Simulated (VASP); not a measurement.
AgI:

```xyz
4
Lattice="4.5592 0.0000 0.0000 -2.2796 3.9484 0.0000 0.0000 0.0000 7.4695" Properties=species:S:1:pos:R:3 pbc="T T T"
I     0.0000    2.6323    3.7348
I     2.2796    1.3161    0.0000
Ag    0.0000    2.6323    0.9710
Ag    2.2796    1.3161    4.7058
```

Base run:

- Program: VASP 6.6.1
- Functional: PBEsol
- Potentials or basis: VASP PAW PBE potentials, release 64 (I, Ag)
- Cutoff: 500 eV
- k mesh: 7 × 7 × 4
- Occupations: fermi-dirac, width 0.05 eV
- Spin: no spin polarisation

Its results: band gap on the k mesh 1.24 eV; pressure -0.1 GPa; largest force 0.086 eV/Å.

The run is repeated on the same cell with these changes: functional from PBEsol to PBE. What comes out?

Band gap on the k mesh 1.38 eV; pressure 2.5 GPa; largest force 0.088 eV/Å.

PBE binds less tightly than PBEsol, so the same cell stands under more pressure.

Caveats: spin-orbit coupling is left out, which moves the levels of the heavy elements; the PAW data sets were made with another functional, which shifts forces and pressure a little (at least some runs).

Wall times with 4 atoms in the input: PBE single point, 80 s; PBEsol single point, 80 s. They ran on one MPI rank of Intel Xeon 8259CL. Launch command: `mpirun -np 1 vasp_std > vasp.out`. This isn't a like-for-like benchmark. The hosts were shared with other jobs, which can slow a run.
